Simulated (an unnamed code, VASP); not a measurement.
# Mn: VASP beside the unnamed code

INCAR

```
SYSTEM = Mn
ALGO = Normal
EDIFF = 1E-7
ENCUT = 520
GGA = CA
ISIF = 2
ISMEAR = -1
LASPH = .True.
LCHARG = .False.
LREAL = .False.
LWAVE = .False.
NBANDS = 34
NELM = 100
PREC = Accurate
SIGMA = 0.1
```

KPOINTS

```
k-points
0
Gamma
  17 17 5
  0 0 0
```

File POSCAR:

```
Mn
1.0
    2.4972537588      0.0000000000      0.0000000000
   -1.2486268794      2.1626851948      0.0000000000
    0.0000000000      0.0000000000      8.0414455475
Mn
4
Direct
    1.0000000000      0.0000000000      1.0000000000
    1.0000000000      1.0000000000      0.5000000000
    0.3333333333      0.6666666667      0.2500000000
    0.6666666667      0.3333333333      0.7500000000
```

Input for the unnamed code:

```yaml
crystal:
  lattice:
    - [2.4972537588, 0.0, 0.0]
    - [-1.2486268794, 2.1626851948, 0.0]
    - [0.0, 0.0, 8.0414455475]
  atoms:
    - { symbol: Mn, position: [1.0, 0.0, 1.0] }
    - { symbol: Mn, position: [1.0, 1.0, 0.5] }
    - { symbol: Mn, position: [0.3333333333, 0.6666666667, 0.25] }
    - { symbol: Mn, position: [0.6666666667, 0.3333333333, 0.75] }
hamiltonian:
  xc: lda
  pseudopotentials:
    kind: paw
    paw:
      Mn: "pseudopotentials/Mn.paw"
basis:
  ecutwfc: 420
  fft_grid_basis: typed
kpoints:
  mp_grid: { grid: [17, 17, 5], shift: [0, 0, 0] }
magnetization:
  spin_polarized: false
scf:
  occupations: { method: fermi_dirac, width: 0.1 }
  lower_state_search: "off"
output:
  stress: true
```

Alike in both runs: task single point; functional LDA; k mesh 17 × 17 × 5; occupations fermi-dirac, width 0.1 eV; no spin polarisation.

```csv
,VASP,unnamed code
version,VASP 6.6.1,unnamed code
potentials or method,"VASP PAW LDA potentials, release 64 (Mn_pv), cutoff 520 eV","plane waves (420 eV) with PAW, scalar-relativistic"
valence electrons in the cell,52,60
```

|  | VASP | unnamed code | unnamed code less VASP |
| --- | --- | --- | --- |
| pressure (GPa) | -21.2 | -21.5 | -0.31 |
| traceless stress, the component that is largest in VASP (GPa) | -0.20 | -0.10 | +0.094 |

LDA's correlation is that of Perdew and Zunger in VASP and of Perdew and Wang (1992) in the unnamed code. VASP's potentials hold 52 valence electrons a cell and the unnamed code's 60, so a difference there can come from the potentials and not from the codes.

Time and hardware:

|  | VASP | unnamed code |
| --- | --- | --- |
| wall time | not given | 7.6 s |
| run on | 1 core | 2 threads |
| processor | Intel Xeon 6975P-C (Granite Rapids) | Arm Neoverse N1 |
| launch command | `mpirun -np 1 vasp_std > vasp.out` | not recorded |

Each time is that of a single run on a host shared with other jobs, which can slow it. A run may also have computed things that aren't shown. The unnamed code was a development build.
